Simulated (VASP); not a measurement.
# SiC (F-43m) in VASP: further runs, part 2 of 2

VASP 6.6.1.

## 3. Relaxation of cell and atoms, PBE+D3(BJ), target pressure 30 GPa, at which the enthalpy is minimised

This run uses another cell than the first one, of 8.23 Å³/atom.

File INCAR:

```
PREC = Accurate
ENCUT = 600
EDIFF = 1E-7
ISMEAR = 0
SIGMA = 0.02
LREAL = F
LASPH = T
NELM = 120
ALGO = Normal
ISIF = 3
LWAVE = F
LCHARG = F
GGA = PE
IVDW = 12
IBRION = 2
NSW = 70
EDIFFG = -0.004
PSTRESS = 300.0
GGA_COMPAT = F
NELMIN = 4
```

File KPOINTS:

```
regular mesh
0
Gamma
  16 16 16
```

File POSCAR:

```
SiC
1.0
    0.0000000000      2.0192434237      2.0192434237
    2.0192434237      0.0000000000      2.0192434237
    2.0192434237      2.0192434237      0.0000000000
Si C
1 1
Direct
    0.0000000000      0.0000000000      0.0000000000
    0.2500000000      0.2500000000      0.2500000000
```

Potentials or basis: VASP PAW PBE potentials, release 64 (Si, C).

Command:

```bash
> cat potpaw_PBE.64/Si/POTCAR potpaw_PBE.64/C/POTCAR > POTCAR
> mpirun -np 1 vasp_std > vasp.out
```

OUTCAR:

```text
PREC = Accurate
   ENCUT = 600
   EDIFF = 1E-7
   ISMEAR = 0
   LREAL = F
   LASPH = T
   NELM = 120
   ISIF = 3
   GGA = PE
   IVDW = 12
   IBRION = 2
   NSW = 70
   EDIFFG = -0.004
   PSTRESS = 300.0
   NELMIN = 4
 IVDW          = 12

 ion  position               nearest neighbor table
   1  0.000  0.000  0.000-   2 1.75   2 1.75   2 1.75   2 1.75
   2  0.250  0.250  0.250-   1 1.75   1 1.75   1 1.75   1 1.75

  LATTYP: Found a face centered cubic cell.
 ALAT       =     4.0384868474

  Lattice vectors:

 A1 = (   0.0000000000,   2.0192434237,   2.0192434237)
 A2 = (   2.0192434237,   0.0000000000,   2.0192434237)
 A3 = (   2.0192434237,   2.0192434237,   0.0000000000)

Analysis of symmetry for initial positions (statically):
=====================================================================
 Subroutine PRICEL returns:
 Original cell was already a primitive cell.

 Routine SETGRP: Setting up the symmetry group for a
 face centered cubic supercell.

 Subroutine GETGRP returns: Found 24 space group operations
 (whereof 24 operations were pure point group operations)
 out of a pool of 48 trial point group operations.

The static configuration has the point symmetry T_d .

Analysis of symmetry for dynamics (positions and initial velocities):
=====================================================================
 Subroutine PRICEL returns:
 Original cell was already a primitive cell.

 Routine SETGRP: Setting up the symmetry group for a
 face centered cubic supercell.

 Subroutine GETGRP returns: Found 24 space group operations
 (whereof 24 operations were pure point group operations)
 out of a pool of 48 trial point group operations.

The dynamic configuration has the point symmetry T_d .

 Subroutine INISYM returns: Found 24 space group operations
 (whereof 24 operations are pure point group operations),
 and found     1 'primitive' translations

----------------------------------------------------------------------------------------

                                     Primitive cell

  volume of cell :      16.4663

  direct lattice vectors                    reciprocal lattice vectors
     0.000000000  2.019243424  2.019243424    -0.247617496  0.247617496  0.247617496
     2.019243424  0.000000000  2.019243424     0.247617496 -0.247617496  0.247617496
     2.019243424  2.019243424  0.000000000     0.247617496  0.247617496 -0.247617496

  length of vectors
     2.855641436  2.855641436  2.855641436     0.428886084  0.428886084  0.428886084

  position of ions in fractional coordinates (direct lattice)
     0.000000000  0.000000000  0.000000000
     0.250000000  0.250000000  0.250000000

  ion indices of the primitive-cell ions
   primitive index   ion index
                 1           1
                 2           2

----------------------------------------------------------------------------------------

 KPOINTS: regular mesh

Automatic generation of k-mesh.
 Grid dimensions read from file:
 generate k-points for:   16   16   16

 Generating k-lattice:

  Cartesian coordinates                     Fractional coordinates (reciprocal lattice)
    -0.015476093  0.015476093  0.015476093     0.062500000  0.000000000  0.000000000
     0.015476093 -0.015476093  0.015476093     0.000000000  0.062500000  0.000000000
     0.015476093  0.015476093 -0.015476093     0.000000000  0.000000000  0.062500000

  Length of vectors
     0.026805380  0.026805380  0.026805380

  Shift w.r.t. Gamma in fractional coordinates (k-lattice)
     0.000000000  0.000000000  0.000000000

 Subroutine IBZKPT returns following result:
 ===========================================

 Found    145 irreducible k-points:

 Following reciprocal coordinates:
            Coordinates               Weight
  0.000000  0.000000  0.000000      1.000000
  0.062500  0.000000  0.000000      8.000000
  0.125000  0.000000  0.000000      8.000000
  0.187500  0.000000  0.000000      8.000000
  0.250000  0.000000  0.000000      8.000000
  0.312500  0.000000  0.000000      8.000000
[... 16 lines left out ...]
 -0.125000  0.062500  0.000000     24.000000
 -0.062500  0.062500  0.000000     12.000000
 [... further k-points ...]
   k-points           NKPTS =    145   k-points in BZ     NKDIM =    145   number of bands    NBANDS=      8
   number of dos      NEDOS =    301   number of ions     NIONS =      2
   total plane-waves  NPLWV =  13824
   dimension x,y,z NGX =    24 NGY =   24 NGZ =   24
   dimension x,y,z NGXF=    48 NGYF=   48 NGZF=   48
   ions per type =               1   1
   NGX,Y,Z   is equivalent  to a cutoff of  13.97, 13.97, 13.97 a.u.
   NGXF,Y,Z  is equivalent  to a cutoff of  27.94, 27.94, 27.94 a.u.
 SYSTEM =  unknown system
   PREC   = accura    normal or accurate (medium, high low for compatibility)
   ISTART =      0    job   : 0-new  1-cont  2-samecut
   ICHARG =      2    charge: 1-file 2-atom 10-const
   ISPIN  =      1    spin polarized calculation?
   LNONCOLLINEAR =      F non collinear calculations
   LSORBIT =      F    spin-orbit coupling
   LASPH  =      T    aspherical Exc in radial PAW
   ENCUT  =  600.0 eV  44.10 Ry    6.64 a.u.   5.70  5.70  5.70*2*pi/ulx,y,z
   NELM   =    120;   NELMIN=  4; NELMDL= -5     # of ELM steps
   EDIFF  = 0.1E-06   stopping-criterion for ELM
   LREAL  =      F    real-space projection
   EDIFFG = -.4E-02   stopping-criterion for IOM
   NSW    =     70    number of steps for IOM
   IBRION =      2    ionic relax: 0-MD 1-quasi-New 2-CG
   NFREE  =      1    steps in history (QN), initial steepest desc. (CG)
   ISIF   =      3    stress and relaxation
   ISYM   =      2    0-nonsym 1-usesym 2-fastsym
   POTIM  = 0.5000    time-step for ionic-motion
   TEBEG  =    0.0;   TEEND  =   0.0 temperature during run
   PSTRESS=  300.0 pullay stress
   NELECT =       8.0000    total number of electrons
   NUPDOWN=      -1.0000    fix difference up-down
   EMIN   =  10.00;   EMAX   =-10.00  energy-range for DOS
   EFERMI =   0.00;   METHOD = LEGACY
   ISMEAR =     0;   SIGMA  =   0.02  broadening in eV -4-tet -1-fermi 0-gaus
   EFERMI_NEDOS =   21; number of points for ismear=-14 and -15
   IALGO  =     38    algorithm
   IMIX   =      4    mixing-type and parameters
     AMIX     =   0.40;   BMIX     =  1.00
     AMIX_MAG =   1.60;   BMIX_MAG =  1.00
  volume/ion in A,a.u.               =       8.23        55.56
  Fermi-wavevector in a.u.,A,eV,Ry     =   1.286983  2.432045 22.535674  1.656325
  Thomas-Fermi vector in A             =   2.419025
   LORBIT       =      0    0 simple, 1 ext, 2 COOP (PROOUT), +10 PAW based schemes
   GGA     = PE    functional components
   LHFCALC =     F    Hartree Fock is set to
   AEXX    =    0.0000 exact exchange contribution
   IVDW    =    12    specifies the selected vdW correction
   LEPSILON=     F    determine dielectric tensor
   LRPA    =     F    only Hartree local field effects (RPA)
 conjugate gradient relaxation of ions
 non-spin polarized calculation
 Gauss-broadening in eV      SIGMA  =   0.02
  energy-cutoff  :      600.00
  volume of cell :       16.47
 maximum number of plane-waves:       568
   NGX = 11   NGY = 11   NGZ = 11

--------------------------------------- Ionic step        1  -------------------------------------------

 number of electron       8.0000000 magnetization

 Free energy of the ion-electron system (eV)
  ---------------------------------------------------
  ext. energy  EPLUGINS =         0.00000000
  ---------------------------------------------------
  free energy    TOTEN  =       -14.10498321 eV

  energy without entropy =      -14.10498321  energy(sigma->0) =      -14.10498321

 E-fermi :  11.0561     XC(G=0): -12.3829

 val. band max:       10.8788526313   @ k =   0.0000   0.0000   0.0000
 cond. band min:      11.9897300320   @ k =   0.5000   0.5000   0.0000
 fundamental gap:      1.1108774007
 Fermi energy:        11.0561294267

 k-point     1 :       0.0000    0.0000    0.0000
  band No.  band energies     occupation
      1      -6.4262      2.00000
      2      10.8789      2.00000
      3      10.8789      2.00000
      4      10.8789      2.00000
      5      19.8579      0.00000
      6      19.9786      0.00000
      7      19.9786      0.00000
      8      19.9786      0.00000
[... 370 lines left out ...]
  FREE ENERGIE OF THE ION-ELECTRON SYSTEM (eV)
  ---------------------------------------------------
  free  energy   TOTEN  =       -15.4980585769 eV

  energy  without entropy=      -15.4980585769  energy(sigma->0) =      -15.49805858

  enthalpy is  TOTEN    =       -12.0271346236 eV   P V=        3.4709239533

[... ionic steps 4 to 15 ...]

--------------------------------------- Ionic step       16  -------------------------------------------

 number of electron       8.0000000 magnetization

------------------------ aborting loop because EDIFF is reached ----------------------------------------

 Edisp (eV)   -0.67730

 E8    (eV) :    -0.2542
[... 73 lines left out ...]
  enthalpy is  TOTEN    =       -12.0280014008 eV   P V=        3.4489343321

--------------------------------------- Ionic step       18  -------------------------------------------

 number of electron       8.0000000 magnetization

 Free energy of the ion-electron system (eV)
  ---------------------------------------------------
  ext. energy  EPLUGINS =         0.00000000
  ---------------------------------------------------
  free energy    TOTEN  =       -14.79857304 eV

  energy without entropy =      -14.79857304  energy(sigma->0) =      -14.79857304

 E-fermi :   9.6284     XC(G=0): -11.8735

 val. band max:        9.4703418536   @ k =   0.0000   0.0000   0.0000
 cond. band min:      10.7095347767   @ k =   0.5000   0.5000   0.0000
 fundamental gap:      1.2391929231
 Fermi energy:         9.6283695748

 k-point     1 :       0.0000    0.0000    0.0000
  band No.  band energies     occupation
      1      -6.8782      2.00000
      2       9.4703      2.00000
      3       9.4703      2.00000
      4       9.4703      2.00000
      5      17.0894      0.00000
      6      17.6408      0.00000
      7      17.6408      0.00000
      8      17.6408      0.00000
[... 286 lines left out ...]
  FREE ENERGIE OF THE ION-ELECTRON SYSTEM (eV)
  ---------------------------------------------------
  free  energy   TOTEN  =       -15.4755453208 eV

  energy  without entropy=      -15.4755453208  energy(sigma->0) =      -15.47554532

  enthalpy is  TOTEN    =       -12.0280047983 eV   P V=        3.4475405225

 reached required accuracy - stopping structural energy minimisation
```

OSZICAR:

```text
N       E                     dE             d eps       ncg     rms          rms(c)
DAV:   1     0.593589619556E+01    0.59359E+01   -0.47840E+03  2488   0.973E+02
DAV:   2    -0.164152555339E+02   -0.22351E+02   -0.20909E+02  3320   0.118E+02
DAV:   3    -0.167022808602E+02   -0.28703E+00   -0.28703E+00  2752   0.163E+01
DAV:   4    -0.167029354420E+02   -0.65458E-03   -0.65458E-03  3704   0.829E-01
[... 123 lines left out ...]
       N       E                     dE             d eps       ncg     rms          rms(c)
DAV:   1    -0.147985735198E+02    0.16644E-02   -0.42986E-05  2512   0.589E-02    0.783E-03
DAV:   2    -0.147985729692E+02    0.55065E-06   -0.17709E-06  2680   0.913E-03    0.406E-03
DAV:   3    -0.147985729785E+02   -0.93166E-08   -0.30128E-07  2568   0.383E-03    0.956E-04
DAV:   4    -0.147985730410E+02   -0.62539E-07   -0.29294E-08  1192   0.117E-03
  18 F= -.12028005E+02 E0= -.12028005E+02  d E =-.336720E-04
```

Wall time 92 s (1 thread of Intel Xeon 8481C, shared host); peak memory 0.16 GiB.

What came out:

```
Free energy                                                : -15.4755 eV
Relaxed volume                                             : 9.21 Å³/atom
Relaxed cell                                               : a = 2.964 Å, b = 2.964 Å, c = 2.964 Å, α = 60.00°, β = 60.00°, γ = 60.00°
Space group after relaxing (to 0.1 Å)                      : F-43m (No. 216)
Energy change on relaxing (the run minimises the enthalpy) : -306.6 meV/atom
Ionic steps                                                : 18
Pressure after relaxing                                    : 30.0 GPa
Band gap on the k mesh                                     : 1.24 eV (least direct gap 4.65 eV)
Dispersion energy per atom                                 : -0.338 eV
```

Step by step:
```tsv
step	energy change (eV)	largest force (eV/Å)	pressure (GPa)	volume (Å³)
1	0.0000	0.0000	74.56	16.47
2	-0.6822	0.0000	-17.05	22.55
3	-0.6357	0.0000	27.80	18.54
4	-0.6154	0.0000	29.79	18.42
5	-0.6077	0.0000	30.52	18.38
6	-0.6079	0.0000	30.50	18.38
7	-0.6084	0.0000	30.45	18.39
8	-0.6084	0.0000	30.45	18.39
9	-0.6084	0.0000	30.45	18.39
10	-0.6085	0.0000	30.45	18.39
11	-0.6085	0.0000	30.45	18.39
12	-0.6086	0.0000	30.44	18.39
13	-0.6088	0.0000	30.42	18.39
14	-0.6092	0.0000	30.38	18.39
15	-0.6100	0.0000	30.31	18.39
16	-0.6115	0.0000	30.16	18.40
17	-0.6146	0.0000	29.87	18.42
18	-0.6132	0.0000	30.00	18.41
```

Final structure:
```
CELL_PARAMETERS angstrom
0.00000 2.09583 2.09583
2.09583 0.00000 2.09583
2.09583 2.09583 0.00000
ATOMIC_POSITIONS crystal
Si 0.00000 0.00000 0.00000
C 0.25000 0.25000 0.25000
```

Caveat: the cell is relaxed towards a set pressure, so the run minimises the enthalpy, not the energy. A k mesh can miss the band edges.

## 4. Relaxation of cell and atoms, PBE+D3(BJ), target pressure 250 GPa, at which the enthalpy is minimised

This run uses another cell than the first one, of 6.89 Å³/atom.

File INCAR:

```
ALGO     = Normal         # electronic algorithm
EDIFF    = 1E-7           # SCF threshold, eV
EDIFFG   = -0.004         # ionic threshold
ENCUT    = 600            # plane-wave cutoff, eV
GGA      = PE             # functional
GGA_COMPAT= False        
IBRION   = 2              # ionic algorithm
ISIF     = 3              # what is computed and relaxed
ISMEAR   = 0              # smearing method
IVDW     = 12             # dispersion correction
LASPH    = True           # aspherical terms in the spheres
LCHARG   = False          # write CHGCAR
LREAL    = False          # projectors in reciprocal space
LWAVE    = False          # write WAVECAR
NELM     = 120            # most SCF steps
NELMIN   = 4            
NSW      = 70             # ionic steps
PREC     = Accurate       # precision mode
PSTRESS  = 2500.0       
SIGMA    = 0.02           # smearing width, eV
```

File KPOINTS:

```
k-points
0
Gamma
  16 16 16
```

File POSCAR:

```
SiC
1.0
    0.0000000000      1.9026530101      1.9026530101
    1.9026530101      0.0000000000      1.9026530101
    1.9026530101      1.9026530101      0.0000000000
Si C
1 1
Direct
    0.0000000000      0.0000000000      0.0000000000
    0.2500000000      0.2500000000      0.2500000000
```

Command:

```bash
> cat potpaw_PBE.64/Si/POTCAR potpaw_PBE.64/C/POTCAR > POTCAR
> mpirun -np 1 vasp_std > vasp.out
```

Run time: 54 s. Hardware: 1 thread of Intel Xeon 8481C, shared host; peak memory 0.17 GiB.

Results (log left out):

| Property | Result |
| --- | --- |
| Free energy | -11.4935 eV |
| Relaxed volume | 6.42 Å³/atom |
| Relaxed cell | a = 2.628 Å, b = 2.628 Å, c = 2.628 Å, α = 60.00°, β = 60.00°, γ = 60.00° |
| Space group after relaxing (to 0.1 Å) | F-43m (No. 216) |
| Energy change on relaxing (the run minimises the enthalpy) | +639.4 meV/atom |
| Ionic steps | 5 |
| Pressure after relaxing | 250.0 GPa |
| Band gap on the k mesh | 0.76 eV (least direct gap 4.80 eV) |
| Dispersion energy per atom | -0.487 eV |

The path:
```csv
step,energy change (eV),largest force (eV/Å),pressure (GPa),volume (Å³)
1,0.0000,0.0000,186.88,13.78
2,12.4270,0.0000,804.91,9.04
3,1.0519,0.0000,238.90,12.98
4,1.2387,0.0000,248.05,12.86
5,1.2787,0.0000,250.00,12.83
```

Final structure:
```
Si C
1.0
     0.00000    1.85816    1.85816
     1.85816    0.00000    1.85816
     1.85816    1.85816    0.00000
Si C
1 1
Direct
  0.00000 0.00000 0.00000
  0.25000 0.25000 0.25000
```

Levels at points of the mesh, in eV from the valence-band top:
| k point | band 1 | band 2 | band 3 | band 4 | band 5 | band 6 | band 7 | band 8 |
| --- | --- | --- | --- | --- | --- | --- | --- | --- |
| (0.00, 0.00, 0.00) | -19.63 | -0.02 | -0.02 | -0.02 | 11.57 | 11.57 | 11.57 | 12.19 |
| (0.50, 0.00, 0.00) | -13.91 | -11.61 | -1.07 | -1.07 | 9.46 | 9.46 | 10.33 | 12.87 |
| (0.50, 0.50, 0.00) | -11.92 | -9.73 | -4.05 | -4.05 | 0.76 | 6.48 | 20.24 | 20.24 |

Caveat: the cell is relaxed towards a set pressure, so the run minimises the enthalpy, not the energy; semilocal functionals underestimate gaps, and a narrow one can read as zero. A k mesh can miss the band edges.

## 5. The runs side by side

```tsv
cell	gap on the mesh (eV)	pressure (GPa)
relaxed to 30 GPa from a = 2.965 Å, angles 60.0°, 2 atoms	1.24	30.0
relaxed to 30 GPa from a = 2.856 Å, angles 60.0°, 2 atoms	1.24	30.0
relaxed to 250 GPa from a = 2.691 Å, angles 60.0°, 2 atoms	0.76	250.0
```

Alike in all rows: task relaxation of cell and atoms; level PBE+D3(BJ); potentials or basis VASP PAW PBE potentials, release 64 (Si, C); no spin polarisation; k mesh 16 × 16 × 16; cutoff (eV) 600; smearing gaussian 0.02 eV.

Caveats: the cell is relaxed towards a set pressure, so the run minimises the enthalpy, not the energy; semilocal functionals underestimate gaps, and a narrow one can read as zero (at least some runs).

Absolute energies hang on the potentials; compare differences alone.
